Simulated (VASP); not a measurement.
# BeCdO2 (P6mm) in VASP: single point with PBE

Aim: the single point of BeCdO2 with PBE.

All numbers are computed with VASP 6.6.1; they aren't measurements. Logs are shortened: lines on timing, memory, paths and dates and some standing lists are left out, and cuts for length are marked.

### 1 The cell of the first run

The structure is hexagonal, space group P6mm (No. 183). Conventional cell: a = 3.348 Å, b = 3.348 Å, c = 6.123 Å, α = 90.00°, β = 90.00°, γ = 120.00°. Within 2.6 Å of Be (site symmetry 6mm) lie 6 O at 1.93 Å. Within 4.0 Å of Cd (site symmetry 6mm) lie 2 Be at 3.05 to 3.08 Å and 6 Cd at 3.35 Å and 12 O at 3.61 to 3.63 Å. O (site symmetry 3m) has 3 O at 1.93 Å and 3 Be at 1.93 Å within 2.6 Å.

The cell was generated, and may not be a known phase.

### 2 Single point, PBE

The input, INCAR:

```
PREC = Accurate ; ENCUT = 600
EDIFF = 1E-6 ; ISMEAR = 0
SIGMA = 0.15 ; LREAL = False
LASPH = True ; NELM = 120
ALGO = Normal ; ISIF = 2
LWAVE = False ; LCHARG = False
GGA = PE ; NBANDS = 21
GGA_COMPAT = False
```

The input, KPOINTS:

```
regular mesh
0
Gamma
  5 5 2
```

The input, POSCAR:

```
BeCdO2
1.0
    3.3478780719      0.0000000000      0.0000000000
   -1.6739390359      2.8993474590      0.0000000000
    0.0000000000      0.0000000000      6.1228424155
Be Cd O
1 1 2
Direct
    0.0000000000      0.0000000000      0.2569571982
    0.0000000000      0.0000000000      0.7592616543
    0.3333333333      0.6666666667      0.2569845388
    0.6666666667      0.3333333333      0.2569845388
```

Potentials or basis: VASP PAW PBE potentials, release 64 (Be, Cd, O).

Started as:

```console
cat potpaw_PBE.64/Be/POTCAR potpaw_PBE.64/Cd/POTCAR potpaw_PBE.64/O/POTCAR > POTCAR
mpirun -np 1 vasp_std > vasp.out
```

OUTCAR:

```text
PREC = Accurate
   ENCUT = 600
   EDIFF = 1E-6
   ISMEAR = 0
   LREAL = False
   LASPH = True
   NELM = 120
   ISIF = 2
   GGA = PE

 ion  position               nearest neighbor table
   1  0.000  0.000  0.257-   3 1.93   4 1.93   3 1.93   4 1.93   4 1.93   3 1.93   2 3.05   2 3.08

   2  0.000  0.000  0.759-   1 3.05   1 3.08
   3  0.333  0.667  0.257-   4 1.93   4 1.93   4 1.93   1 1.93   1 1.93   1 1.93
   4  0.667  0.333  0.257-   3 1.93   3 1.93   3 1.93   1 1.93   1 1.93   1 1.93

  LATTYP: Found a hexagonal cell.
 ALAT       =     3.3478780719
 C/A-ratio  =     1.8288725826

  Lattice vectors:

 A1 = (   3.3478780719,   0.0000000000,   0.0000000000)
 A2 = (  -1.6739390359,   2.8993474590,   0.0000000000)
 A3 = (   0.0000000000,   0.0000000000,   6.1228424155)

Analysis of symmetry for initial positions (statically):
=====================================================================
 Subroutine PRICEL returns:
 Original cell was already a primitive cell.

 Routine SETGRP: Setting up the symmetry group for a
 hexagonal supercell.

 Subroutine GETGRP returns: Found 12 space group operations
 (whereof 12 operations were pure point group operations)
 out of a pool of 24 trial point group operations.

The static configuration has the point symmetry C_6v.

Analysis of symmetry for dynamics (positions and initial velocities):
=====================================================================
 Subroutine PRICEL returns:
 Original cell was already a primitive cell.

 Routine SETGRP: Setting up the symmetry group for a
 hexagonal supercell.

 Subroutine GETGRP returns: Found 12 space group operations
 (whereof 12 operations were pure point group operations)
 out of a pool of 24 trial point group operations.

The dynamic configuration has the point symmetry C_6v.

 Subroutine INISYM returns: Found 12 space group operations
 (whereof 12 operations are pure point group operations),
 and found     1 'primitive' translations

----------------------------------------------------------------------------------------

                                     Primitive cell

  volume of cell :      59.4324

  direct lattice vectors                    reciprocal lattice vectors
     3.347878072  0.000000000  0.000000000     0.298696661  0.172452597  0.000000000
    -1.673939036  2.899347459  0.000000000     0.000000000  0.344905195  0.000000000
     0.000000000  0.000000000  6.122842416     0.000000000  0.000000000  0.163322838

  length of vectors
     3.347878072  3.347878072  6.122842416     0.344905195  0.344905195  0.163322838

  position of ions in fractional coordinates (direct lattice)
     0.000000000  0.000000000  0.256957198
     0.000000000  0.000000000  0.759261654
     0.333333333  0.666666667  0.256984539
     0.666666667  0.333333333  0.256984539

  ion indices of the primitive-cell ions
   primitive index   ion index
                 1           1
                 2           2
                 3           3
                 4           4

----------------------------------------------------------------------------------------

 KPOINTS: regular mesh

Automatic generation of k-mesh.
 Grid dimensions read from file:
 generate k-points for:    5    5    2

 Generating k-lattice:

  Cartesian coordinates                     Fractional coordinates (reciprocal lattice)
     0.059739332  0.034490519  0.000000000     0.200000000  0.000000000  0.000000000
     0.000000000  0.068981039  0.000000000     0.000000000  0.200000000  0.000000000
     0.000000000  0.000000000  0.081661419     0.000000000  0.000000000  0.500000000

  Length of vectors
     0.068981039  0.068981039  0.081661419

  Shift w.r.t. Gamma in fractional coordinates (k-lattice)
     0.000000000  0.000000000  0.000000000

 Subroutine IBZKPT returns following result:
 ===========================================

 Found     10 irreducible k-points:

 Following reciprocal coordinates:
            Coordinates               Weight
  0.000000  0.000000  0.000000      1.000000
  0.200000  0.000000  0.000000      6.000000
  0.400000 -0.000000  0.000000      6.000000
  0.200000  0.200000  0.000000      6.000000
  0.400000  0.200000  0.000000      6.000000
  0.000000  0.000000  0.500000      1.000000
  0.200000  0.000000  0.500000      6.000000
  0.400000 -0.000000  0.500000      6.000000
  0.200000  0.200000  0.500000      6.000000
  0.400000  0.200000  0.500000      6.000000
   k-points           NKPTS =     10   k-points in BZ     NKDIM =     10   number of bands    NBANDS=     21
   number of dos      NEDOS =    301   number of ions     NIONS =      4
   total plane-waves  NPLWV =  39200
   dimension x,y,z NGX =    28 NGY =   28 NGZ =   50
   dimension x,y,z NGXF=    56 NGYF=   56 NGZF=  100
   ions per type =               1   1   2
   NGX,Y,Z   is equivalent  to a cutoff of  13.90, 13.90, 13.58 a.u.
   NGXF,Y,Z  is equivalent  to a cutoff of  27.81, 27.81, 27.15 a.u.
 SYSTEM =  unknown system
   PREC   = accura    normal or accurate (medium, high low for compatibility)
   ISTART =      0    job   : 0-new  1-cont  2-samecut
   ICHARG =      2    charge: 1-file 2-atom 10-const
   ISPIN  =      1    spin polarized calculation?
   LNONCOLLINEAR =      F non collinear calculations
   LSORBIT =      F    spin-orbit coupling
   LASPH  =      T    aspherical Exc in radial PAW
   ENCUT  =  600.0 eV  44.10 Ry    6.64 a.u.   6.69  6.69 12.23*2*pi/ulx,y,z
   NELM   =    120;   NELMIN=  2; NELMDL= -5     # of ELM steps
   EDIFF  = 0.1E-05   stopping-criterion for ELM
   LREAL  =      F    real-space projection
   EDIFFG = 0.1E-04   stopping-criterion for IOM
   NSW    =      0    number of steps for IOM
   IBRION =     -1    ionic relax: 0-MD 1-quasi-New 2-CG
   NFREE  =      0    steps in history (QN), initial steepest desc. (CG)
   ISIF   =      2    stress and relaxation
   ISYM   =      2    0-nonsym 1-usesym 2-fastsym
   POTIM  = 0.5000    time-step for ionic-motion
   TEBEG  =    0.0;   TEEND  =   0.0 temperature during run
   PSTRESS=    0.0 pullay stress
   NELECT =      26.0000    total number of electrons
   NUPDOWN=      -1.0000    fix difference up-down
   EMIN   =  10.00;   EMAX   =-10.00  energy-range for DOS
   EFERMI =   0.00;   METHOD = LEGACY
   ISMEAR =     0;   SIGMA  =   0.15  broadening in eV -4-tet -1-fermi 0-gaus
   EFERMI_NEDOS =   21; number of points for ismear=-14 and -15
   IALGO  =     38    algorithm
   IMIX   =      4    mixing-type and parameters
     AMIX     =   0.40;   BMIX     =  1.00
     AMIX_MAG =   1.60;   BMIX_MAG =  1.00
  volume/ion in A,a.u.               =      14.86       100.27
  Fermi-wavevector in a.u.,A,eV,Ry     =   1.242772  2.348499 21.013972  1.544483
  Thomas-Fermi vector in A             =   2.377112
   LORBIT       =      0    0 simple, 1 ext, 2 COOP (PROOUT), +10 PAW based schemes
   GGA     = PE    functional components
   LHFCALC =     F    Hartree Fock is set to
   AEXX    =    0.0000 exact exchange contribution
   IVDW    =     0    specifies the selected vdW correction
   LEPSILON=     F    determine dielectric tensor
   LRPA    =     F    only Hartree local field effects (RPA)
 non-spin polarized calculation
 Gauss-broadening in eV      SIGMA  =   0.15
  energy-cutoff  :      600.00
  volume of cell :       59.43
 maximum number of plane-waves:      2002
 NGX is ok and might be reduce to    28

 number of electron      26.0000001 magnetization

 Free energy of the ion-electron system (eV)
  ---------------------------------------------------
  ext. energy  EPLUGINS =         0.00000000
  ---------------------------------------------------
  free energy    TOTEN  =       -14.11206506 eV

  energy without entropy =      -14.07588805  energy(sigma->0) =      -14.09397655

 E-fermi :   1.6290     XC(G=0):  -9.5671

 val. band max:        1.5774666162   @ k =   0.4000   0.2000   0.5000
 cond. band min:       1.6683654012   @ k =   0.4000  -0.0000   0.0000
 fundamental gap:      0.0908987850
 Fermi energy:         1.6289854377

 k-point     1 :       0.0000    0.0000    0.0000
  band No.  band energies     occupation
      1     -18.8105      2.00000
      2     -12.5045      2.00000
      3      -7.1312      2.00000
      4      -6.9099      2.00000
      5      -6.9099      2.00000
      6      -6.6279      2.00000
[... 13 lines left out ...]
     20      14.4955      0.00000
     21      15.2271      0.00000

 k-point     2 :       0.2000    0.0000    0.0000
  band No.  band energies     occupation
      1     -18.4434      2.00000
      2     -13.3260      2.00000
      3      -7.0635      2.00000
      4      -6.9027      2.00000
      5      -6.7541      2.00000
      6      -6.7504      2.00000
[... 13 lines left out ...]
     20      13.3347      0.00000
     21      14.4205      0.00000

 k-point     3 :       0.4000   -0.0000    0.0000
  band No.  band energies     occupation
      1     -17.5137      2.00000
      2     -14.9091      2.00000
      3      -7.1744      2.00000
      4      -6.9320      2.00000
      5      -6.7238      2.00000
      6      -6.6886      2.00000
[... 13 lines left out ...]
     20      12.4292      0.00000
     21      12.7460      0.00000
[... 121 lines left out ...]
 k-point     9 :       0.2000    0.2000    0.5000
  band No.  band energies     occupation
      1     -17.7568      2.00000
      2     -14.5398      2.00000
      3      -6.9762      2.00000
      4      -6.9004      2.00000
      5      -6.8549      2.00000
      6      -6.7122      2.00000
[... 13 lines left out ...]
     20      12.6745      0.00000
     21      13.0722      0.00000

 k-point    10 :       0.4000    0.2000    0.5000
  band No.  band energies     occupation
      1     -16.8940      2.00000
      2     -15.6985      2.00000
      3      -7.0053      2.00000
      4      -6.9001      2.00000
      5      -6.7674      2.00000
      6      -6.7098      2.00000
[... 13 lines left out ...]
     20      11.2872      0.00000
     21      13.0796      0.00000

------------------------ aborting loop because EDIFF is reached ----------------------------------------

  FORCE on cell =-STRESS in cart. coord.  units (eV):
  Direction    XX          YY          ZZ          XY          YZ          ZX
  --------------------------------------------------------------------------------------
  -------------------------------------------------------------------------------------
  Total        0.2336067      0.2336067     -0.0640433      0.0000000      0.0000000      0.0000000
  in kB        6.2975679      6.2975679     -1.7264794      0.0000000      0.0000000      0.0000000
  external PRESSURE =       3.6228855 kB  Pullay stress =       0.0000000 kB

 VOLUME and BASIS-vectors are now :
 -----------------------------------------------------------------------------
  energy-cutoff  :      600.00
  volume of cell :       59.43
      direct lattice vectors                 reciprocal lattice vectors
     3.347878072  0.000000000  0.000000000     0.298696661  0.172452597  0.000000000
    -1.673939036  2.899347459  0.000000000     0.000000000  0.344905195  0.000000000
     0.000000000  0.000000000  6.122842416     0.000000000  0.000000000  0.163322838

 POSITION                                       TOTAL-FORCE (eV/Angst)
 -----------------------------------------------------------------------------------
      0.00000      0.00000      1.57331         0.000000      0.000000      0.014370
      0.00000      0.00000      4.64884         0.000000      0.000000     -0.007401
     -0.00000      1.93290      1.57348        -0.000000     -0.000000     -0.003484
      1.67394      0.96645      1.57348         0.000000      0.000000     -0.003484
 -----------------------------------------------------------------------------------
    total drift:                                0.000000      0.000000     -0.000842

  FREE ENERGIE OF THE ION-ELECTRON SYSTEM (eV)
  ---------------------------------------------------
  free  energy   TOTEN  =       -14.1120650559 eV

  energy  without entropy=      -14.0758880466  energy(sigma->0) =      -14.09397655
```

Run time: 18 s. Hardware: 1 thread of Intel Xeon 8481C, shared host; peak memory 0.19 GiB.

What came out:

```yaml
Free_energy: -14.1121 eV
Pressure: 0.4 GPa
Largest_force: 0.014 eV/Å
Band_gap_on_the_k_mesh: zero (bands 13 and 14 overlap by 0.36 eV)
```

Forces in eV/Å, atoms in the order of the input:
```
Be   0.000  0.000  0.014
Cd   0.000  0.000 -0.007
O    0.000  0.000 -0.003
O    0.000  0.000 -0.003
```

Levels at points of the mesh, in eV from the Fermi level:
```csv
k point,band 10,band 11,band 12,band 13,band 14,band 15,band 16,band 17
"(0.00, 0.00, 0.00)",-4.98,-4.98,-1.64,-1.64,0.16,2.46,5.35,9.44
"(0.00, 0.00, 0.50)",-4.98,-3.17,-1.63,-1.63,0.16,0.48,7.32,7.96
```

Caveat: the k points lie up to 0.51 Å⁻¹ apart; semilocal functionals underestimate gaps, and a narrow one can read as zero.

The gap in the log of VASP goes by the Fermi energy; the results here count the filled bands.